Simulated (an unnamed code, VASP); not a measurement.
**Two plane-wave programs on In**

```xyz
2
Lattice="3.3355 0.0000 0.0000 -1.6677 2.8886 0.0000 0.0000 0.0000 5.5091" Properties=species:S:1:pos:R:3 pbc="T T T"
In    1.6677    0.9629    4.1319
In    0.0000    1.9257    1.3773
```

Alike in both runs: functional PBE-based screened hybrid with a share of 0.25 of exact exchange and HFSCREEN = 0.3; k mesh 5 × 5 × 3; occupations fermi-dirac, width 0.05 eV; no spin polarisation.

|  | VASP | unnamed code |
| --- | --- | --- |
| version | VASP 6.6.1 | unnamed code |
| potentials or method | VASP PAW PBE potentials, release 64 (In_d) | unnamed-code PAW |
| plane-wave cutoff (eV) | 400 | 420 |
| valence electrons in the cell | 26 | 26 |
| task | single point | band structure |

|  | VASP | unnamed code | unnamed code less VASP |
| --- | --- | --- | --- |
| gap on the k mesh at the Fermi level (eV) | none | none | - |
| pressure (GPa) | 0.1 | 0.3 | +0.22 |
| traceless stress, the component that is largest in VASP (GPa) | 0.33 | 0.34 | +0.005 |

VASP's potentials were made for PBE, not for PBE-based screened hybrid. A gap of «none» marks a metal or a gap that the smearing closes.

The k mesh is coarse, so the values compare programs but aren't converged.

Time and hardware:

|  | VASP | unnamed code |
| --- | --- | --- |
| wall time | not given | 221 s |
| run on | 1 core | 2 threads |
| processor | virtual AMD Turin | Intel Xeon at 2.7 GHz |
| launch command | `mpirun -np 1 vasp_std > vasp.out` | `dft run input.yaml --threads 2 --pin off --max-ram 5632MiB --backend cpu --events-out ev --progress --plain --runs-dir out` |

Each time is that of a single run on a host shared with other jobs, which can slow it. A time includes anything else that the run computed. The unnamed code was a development build. These times show the scale of the cost.
